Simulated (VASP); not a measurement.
# SrO (Fm-3m) in VASP: single point with RPBE

Aim: the single point of SrO with RPBE.

All numbers are computed with VASP 6.6.1; they aren't measurements. Logs are shortened: lines on timing, memory, paths and dates and some standing lists are left out, and cuts for length are marked.

## (1) The cell of the first run

It takes space group Fm-3m (No. 225, cubic). The conventional cell has a = 5.257 Å, b = 5.257 Å, c = 5.257 Å, α = 90.00°, β = 90.00°, γ = 90.00°. Within 3.5 Å of Sr (site symmetry m-3m) lie 6 O at 2.63 Å. O (site symmetry m-3m) has 6 Sr at 2.63 Å within 3.5 Å.

## (2) Single point, RPBE

Input file INCAR:

```
SYSTEM = SrO
PREC = Accurate ; ENCUT = 600
EDIFF = 1E-6 ; ISMEAR = 0
SIGMA = 0.02 ; LREAL = .FALSE.
LASPH = .TRUE. ; NELM = 120
ALGO = Normal ; ISIF = 2
LWAVE = .FALSE. ; LCHARG = .FALSE.
GGA = RP ; NBANDS = 15
GGA_COMPAT = .FALSE.
```

Input file KPOINTS:

```
Automatic mesh
0
G
  6 6 6
  0 0 0
```

Input file POSCAR:

```
SrO
1.0
    0.0000000000      2.6286208405      2.6286208405
    2.6286208405      0.0000000000      2.6286208405
    2.6286208405      2.6286208405      0.0000000000
Sr O
1 1
Direct
    0.0000000000      0.0000000000      0.0000000000
    0.5000000000      0.5000000000      0.5000000000
```

Potentials or basis: VASP PAW PBE potentials, release 64 (Sr_sv, O).

The run is started by

```
$ cat potpaw_PBE.64/Sr_sv/POTCAR potpaw_PBE.64/O/POTCAR > POTCAR
$ mpirun -np 1 vasp_std > vasp.out
```

OUTCAR:

```text
SYSTEM = SrO
   PREC = Accurate
   ENCUT = 600
   EDIFF = 1E-6
   ISMEAR = 0
   LREAL = .FALSE.
   LASPH = .TRUE.
   NELM = 120
   ISIF = 2
   GGA = RP

 ion  position               nearest neighbor table
   1  0.000  0.000  0.000-   2 2.63   2 2.63   2 2.63   2 2.63   2 2.63   2 2.63
   2  0.500  0.500  0.500-   1 2.63   1 2.63   1 2.63   1 2.63   1 2.63   1 2.63

  LATTYP: Found a face centered cubic cell.
 ALAT       =     5.2572416810

  Lattice vectors:

 A1 = (   0.0000000000,   2.6286208405,   2.6286208405)
 A2 = (   2.6286208405,   0.0000000000,   2.6286208405)
 A3 = (   2.6286208405,   2.6286208405,   0.0000000000)

Analysis of symmetry for initial positions (statically):
=====================================================================
 Subroutine PRICEL returns:
 Original cell was already a primitive cell.

 Routine SETGRP: Setting up the symmetry group for a
 face centered cubic supercell.

 Subroutine GETGRP returns: Found 48 space group operations
 (whereof 48 operations were pure point group operations)
 out of a pool of 48 trial point group operations.

The static configuration has the point symmetry O_h .

Analysis of symmetry for dynamics (positions and initial velocities):
=====================================================================
 Subroutine PRICEL returns:
 Original cell was already a primitive cell.

 Routine SETGRP: Setting up the symmetry group for a
 face centered cubic supercell.

 Subroutine GETGRP returns: Found 48 space group operations
 (whereof 48 operations were pure point group operations)
 out of a pool of 48 trial point group operations.

The dynamic configuration has the point symmetry O_h .

 Subroutine INISYM returns: Found 48 space group operations
 (whereof 48 operations are pure point group operations),
 and found     1 'primitive' translations

----------------------------------------------------------------------------------------

                                     Primitive cell

  volume of cell :      36.3257

  direct lattice vectors                    reciprocal lattice vectors
     0.000000000  2.628620840  2.628620840    -0.190213816  0.190213816  0.190213816
     2.628620840  0.000000000  2.628620840     0.190213816 -0.190213816  0.190213816
     2.628620840  2.628620840  0.000000000     0.190213816  0.190213816 -0.190213816

  length of vectors
     3.717431243  3.717431243  3.717431243     0.329459993  0.329459993  0.329459993

  position of ions in fractional coordinates (direct lattice)
     0.000000000  0.000000000  0.000000000
     0.500000000  0.500000000  0.500000000

  ion indices of the primitive-cell ions
   primitive index   ion index
                 1           1
                 2           2

----------------------------------------------------------------------------------------

 KPOINTS: Automatic mesh

Automatic generation of k-mesh.
 Grid dimensions read from file:
 generate k-points for:    6    6    6

 Generating k-lattice:

  Cartesian coordinates                     Fractional coordinates (reciprocal lattice)
    -0.031702303  0.031702303  0.031702303     0.166666667  0.000000000  0.000000000
     0.031702303 -0.031702303  0.031702303     0.000000000  0.166666667  0.000000000
     0.031702303  0.031702303 -0.031702303     0.000000000  0.000000000  0.166666667

  Length of vectors
     0.054909999  0.054909999  0.054909999

  Shift w.r.t. Gamma in fractional coordinates (k-lattice)
     0.000000000  0.000000000  0.000000000

 Subroutine IBZKPT returns following result:
 ===========================================

 Found     16 irreducible k-points:

 Following reciprocal coordinates:
            Coordinates               Weight
  0.000000  0.000000  0.000000      1.000000
  0.166667  0.000000  0.000000      8.000000
  0.333333  0.000000  0.000000      8.000000
  0.500000  0.000000  0.000000      4.000000
  0.166667  0.166667  0.000000      6.000000
  0.333333  0.166667  0.000000     24.000000
[... 8 lines left out ...]
 -0.333333  0.333333  0.166667     24.000000
 -0.333333  0.500000  0.166667     12.000000
   k-points           NKPTS =     16   k-points in BZ     NKDIM =     16   number of bands    NBANDS=     15
   number of dos      NEDOS =    301   number of ions     NIONS =      2
   total plane-waves  NPLWV =  27000
   dimension x,y,z NGX =    30 NGY =   30 NGZ =   30
   dimension x,y,z NGXF=    60 NGYF=   60 NGZF=   60
   ions per type =               1   1
   NGX,Y,Z   is equivalent  to a cutoff of  13.42, 13.42, 13.42 a.u.
   NGXF,Y,Z  is equivalent  to a cutoff of  26.83, 26.83, 26.83 a.u.
 SYSTEM =  SrO
   PREC   = accura    normal or accurate (medium, high low for compatibility)
   ISTART =      0    job   : 0-new  1-cont  2-samecut
   ICHARG =      2    charge: 1-file 2-atom 10-const
   ISPIN  =      1    spin polarized calculation?
   LNONCOLLINEAR =      F non collinear calculations
   LSORBIT =      F    spin-orbit coupling
   LASPH  =      T    aspherical Exc in radial PAW
   ENCUT  =  600.0 eV  44.10 Ry    6.64 a.u.   7.42  7.42  7.42*2*pi/ulx,y,z
   NELM   =    120;   NELMIN=  2; NELMDL= -5     # of ELM steps
   EDIFF  = 0.1E-05   stopping-criterion for ELM
   LREAL  =      F    real-space projection
   EDIFFG = 0.1E-04   stopping-criterion for IOM
   NSW    =      0    number of steps for IOM
   IBRION =     -1    ionic relax: 0-MD 1-quasi-New 2-CG
   NFREE  =      0    steps in history (QN), initial steepest desc. (CG)
   ISIF   =      2    stress and relaxation
   ISYM   =      2    0-nonsym 1-usesym 2-fastsym
   POTIM  = 0.5000    time-step for ionic-motion
   TEBEG  =    0.0;   TEEND  =   0.0 temperature during run
   PSTRESS=    0.0 pullay stress
   NELECT =      16.0000    total number of electrons
   NUPDOWN=      -1.0000    fix difference up-down
   EMIN   =  10.00;   EMAX   =-10.00  energy-range for DOS
   EFERMI =   0.00;   METHOD = LEGACY
   ISMEAR =     0;   SIGMA  =   0.02  broadening in eV -4-tet -1-fermi 0-gaus
   EFERMI_NEDOS =   21; number of points for ismear=-14 and -15
   IALGO  =     38    algorithm
   IMIX   =      4    mixing-type and parameters
     AMIX     =   0.40;   BMIX     =  1.00
     AMIX_MAG =   1.60;   BMIX_MAG =  1.00
  volume/ion in A,a.u.               =      18.16       122.57
  Fermi-wavevector in a.u.,A,eV,Ry     =   1.245595  2.353833 21.109535  1.551507
  Thomas-Fermi vector in A             =   2.379810
   LORBIT       =      0    0 simple, 1 ext, 2 COOP (PROOUT), +10 PAW based schemes
   GGA     = RP    functional components
   LHFCALC =     F    Hartree Fock is set to
   AEXX    =    0.0000 exact exchange contribution
   IVDW    =     0    specifies the selected vdW correction
   LEPSILON=     F    determine dielectric tensor
   LRPA    =     F    only Hartree local field effects (RPA)
 non-spin polarized calculation
 Gauss-broadening in eV      SIGMA  =   0.02
  energy-cutoff  :      600.00
  volume of cell :       36.33
 maximum number of plane-waves:      1243
 NGX is ok and might be reduce to    30

 number of electron      16.0000004 magnetization

 Free energy of the ion-electron system (eV)
  ---------------------------------------------------
  ext. energy  EPLUGINS =         0.00000000
  ---------------------------------------------------
  free energy    TOTEN  =       -11.39007075 eV

  energy without entropy =      -11.39007075  energy(sigma->0) =      -11.39007075

 E-fermi :   1.6496     XC(G=0):  -9.4563

 val. band max:        1.5465416779   @ k =   0.0000   0.0000   0.0000
 cond. band min:       4.9531105558   @ k =   0.5000   0.5000   0.0000
 fundamental gap:      3.4065688779
 Fermi energy:         1.6495720343

 k-point     1 :       0.0000    0.0000    0.0000
  band No.  band energies     occupation
      1     -31.1907      2.00000
      2     -13.5549      2.00000
      3     -12.8986      2.00000
      4     -12.8986      2.00000
      5     -12.8986      2.00000
      6       1.5465      2.00000
      7       1.5465      2.00000
      8       1.5465      2.00000
      9       5.2496      0.00000
     10       7.6655      0.00000
     11       7.6655      0.00000
     12       7.6655      0.00000
     13       9.6310      0.00000
     14       9.6310      0.00000
     15      14.1415      0.00000

 k-point     2 :       0.1667    0.0000    0.0000
  band No.  band energies     occupation
      1     -31.1659      2.00000
      2     -14.1223      2.00000
      3     -12.9158      2.00000
      4     -12.9158      2.00000
      5     -12.3946      2.00000
      6       0.8779      2.00000
      7       1.2584      2.00000
      8       1.2584      2.00000
      9       6.3424      0.00000
     10       7.4842      0.00000
     11       8.1538      0.00000
     12       8.1538      0.00000
     13      10.2525      0.00000
     14      10.2525      0.00000
     15      15.6381      0.00000

 k-point     3 :       0.3333    0.0000    0.0000
  band No.  band energies     occupation
      1     -31.1157      2.00000
      2     -14.7414      2.00000
      3     -12.9498      2.00000
      4     -12.9498      2.00000
      5     -11.9028      2.00000
      6      -0.0661      2.00000
      7       0.7599      2.00000
      8       0.7599      2.00000
      9       7.5990      0.00000
     10       8.4335      0.00000
     11       9.3226      0.00000
     12       9.3226      0.00000
     13      11.6620      0.00000
     14      11.6620      0.00000
     15      16.6880      0.00000

 k-point     4 :       0.5000    0.0000    0.0000
  band No.  band energies     occupation
      1     -31.0903      2.00000
      2     -14.9802      2.00000
      3     -12.9665      2.00000
      4     -12.9665      2.00000
      5     -11.7277      2.00000
      6      -0.4509      2.00000
      7       0.5393      2.00000
      8       0.5393      2.00000
      9       7.8967      0.00000
     10       9.6381      0.00000
     11      10.0373      0.00000
     12      10.0373      0.00000
     13      12.7919      0.00000
     14      12.7919      0.00000
     15      15.4570      0.00000
[... 163 lines left out ...]
 k-point    14 :       0.5000    0.3333    0.1667
  band No.  band energies     occupation
      1     -31.0839      2.00000
      2     -14.5142      2.00000
      3     -13.2231      2.00000
      4     -13.0896      2.00000
      5     -12.1927      2.00000
      6       0.2807      2.00000
      7       0.7913      2.00000
      8       1.1717      2.00000
      9       6.5916      0.00000
     10       8.4543      0.00000
     11       9.9407      0.00000
     12      10.5945      0.00000
     13      11.7991      0.00000
     14      13.0071      0.00000
     15      15.2736      0.00000

 k-point    15 :      -0.3333    0.3333    0.1667
  band No.  band energies     occupation
      1     -31.0675      2.00000
      2     -14.5012      2.00000
      3     -13.3129      2.00000
      4     -13.1933      2.00000
      5     -12.1744      2.00000
      6       0.3198      2.00000
      7       0.8891      2.00000
      8       0.9310      2.00000
      9       7.6290      0.00000
     10       7.7527      0.00000
     11      10.0338      0.00000
     12      11.1883      0.00000
     13      12.3776      0.00000
     14      13.8945      0.00000
     15      14.5924      0.00000

 k-point    16 :      -0.3333    0.5000    0.1667
  band No.  band energies     occupation
      1     -31.0601      2.00000
      2     -14.1124      2.00000
      3     -13.5359      2.00000
      4     -13.3050      2.00000
      5     -12.4438      2.00000
      6       0.7337      2.00000
      7       1.0170      2.00000
      8       1.1764      2.00000
      9       6.2121      0.00000
     10       8.9035      0.00000
     11       9.5338      0.00000
     12      11.9759      0.00000
     13      12.0774      0.00000
     14      13.8663      0.00000
     15      14.3780      0.00000

------------------------ aborting loop because EDIFF is reached ----------------------------------------

  FORCE on cell =-STRESS in cart. coord.  units (eV):
  Direction    XX          YY          ZZ          XY          YZ          ZX
  --------------------------------------------------------------------------------------
  -------------------------------------------------------------------------------------
  Total        0.0791907      0.0791907      0.0791907      0.0000000      0.0000000      0.0000000
  in kB        3.4927777      3.4927777      3.4927777      0.0000000      0.0000000      0.0000000
  external PRESSURE =       3.4927777 kB  Pullay stress =       0.0000000 kB

 VOLUME and BASIS-vectors are now :
 -----------------------------------------------------------------------------
  energy-cutoff  :      600.00
  volume of cell :       36.33
      direct lattice vectors                 reciprocal lattice vectors
     0.000000000  2.628620840  2.628620840    -0.190213816  0.190213816  0.190213816
     2.628620840  0.000000000  2.628620840     0.190213816 -0.190213816  0.190213816
     2.628620840  2.628620840  0.000000000     0.190213816  0.190213816 -0.190213816

 POSITION                                       TOTAL-FORCE (eV/Angst)
 -----------------------------------------------------------------------------------
      0.00000      0.00000      0.00000         0.000000      0.000000      0.000000
      2.62862      2.62862      2.62862         0.000000      0.000000      0.000000
 -----------------------------------------------------------------------------------
    total drift:                                0.000000      0.000000      0.000000

  FREE ENERGIE OF THE ION-ELECTRON SYSTEM (eV)
  ---------------------------------------------------
  free  energy   TOTEN  =       -11.3900707457 eV

  energy  without entropy=      -11.3900707457  energy(sigma->0) =      -11.39007075
```

Run time: 17 s. Hardware: 1 thread of Intel Xeon 8481C, shared host; peak memory 0.17 GiB.

What came out:

```yaml
Free_energy: -11.3901 eV
Pressure: 0.3 GPa
Band_gap_on_the_k_mesh: 3.41 eV (least direct gap 3.53 eV)
```

Levels at points of the mesh, in eV from the valence-band top:
| k point | band 6 | band 7 | band 8 | band 9 | band 10 | band 11 |
| --- | --- | --- | --- | --- | --- | --- |
| (0.00, 0.00, 0.00) | 0.00 | 0.00 | 0.00 | 3.70 | 6.12 | 6.12 |
| (0.50, 0.00, 0.00) | -2.00 | -1.01 | -1.01 | 6.35 | 8.09 | 8.49 |
| (0.50, 0.50, 0.00) | -0.53 | -0.13 | -0.13 | 3.41 | 7.36 | 9.70 |

Caveat: the PAW data sets were made with another functional, which shifts forces and pressure a little.
